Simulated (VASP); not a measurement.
Runs of VASP 6.6.1 on TiAlF. The structure is that of space group P4/mmm (No. 123), or close to it. The cells are those of the table. The cell was generated, and may not be a known phase.

| task | spin | cell | k mesh | cutoff (eV) | gap on the mesh (eV) | pressure (GPa) | moment (μB) | relaxed volume (Å³/atom) |
| --- | --- | --- | --- | --- | --- | --- | --- | --- |
| single point | off | a = 3.291, b = 3.291, c = 4.216 Å, 3 atoms | 14 × 14 × 12 | 520 | none | 0.0 | - | - |
| relaxation of cell and atoms | off | relaxed from a = 3.327, b = 3.327, c = 4.181 Å, 3 atoms | 6 × 6 × 4 | 600 | none | 0.0 | - | 15.05 |
| single point | collinear | a = 4.115, b = 4.115, c = 2.894 Å, 3 atoms | 4 × 4 × 6 | 520 | none | (b) | (a) | - |
| single point | collinear | a = 3.327, b = 3.327, c = 4.181 Å, 3 atoms | 4 × 4 × 6 | 520 | none | 0.2 | 0.44 | - |
| relaxation of cell and atoms | collinear | relaxed from a = 4.115, b = 4.115, c = 2.894 Å, 3 atoms | 4 × 4 × 6 | 600 | none | 0.0 | 0.00 | 15.53 |
| single point | off | a = 3.270, b = 3.270, c = 4.245 Å, 3 atoms | 6 × 6 × 4 | 520 | none | -0.1 | - | - |
| relaxation of cell and atoms | off | relaxed from a = 3.270, b = 3.270, c = 4.245 Å, 3 atoms | 14 × 14 × 12 | 600 | none | -0.1 | - | 15.21 |

Alike in all rows: level PBE; potentials or basis VASP PAW PBE potentials, release 64 (Ti_sv, Al, F); smearing gaussian 0.1 eV.

Question: Estimate the missing entries.

Answer: (a) 0.53; (b) 90.2.

Caveats: some runs use coarse meshes; a moment this small can come from the mesh or the smearing (at least some runs); atoms lie so close that the PAW spheres overlap strongly, which falsifies energies and pressures (at least some runs); a cell axis changed by over 15 % at a fixed basis, so the end point is rough (at least some runs).

A gap of «none» marks levels without a gap at the run's occupations.

Wall time of the runs with 3 atoms in the input: PBE single point (4 runs), 35 s to 3.6 min each; PBE cell relaxation (3 runs), 4 to 24 min each. They ran on one MPI rank of Intel Xeon 8259CL. Launch command: `mpirun -np 1 vasp_std > vasp.out`. Each time covers all that its run computed. The hosts were shared with other jobs.
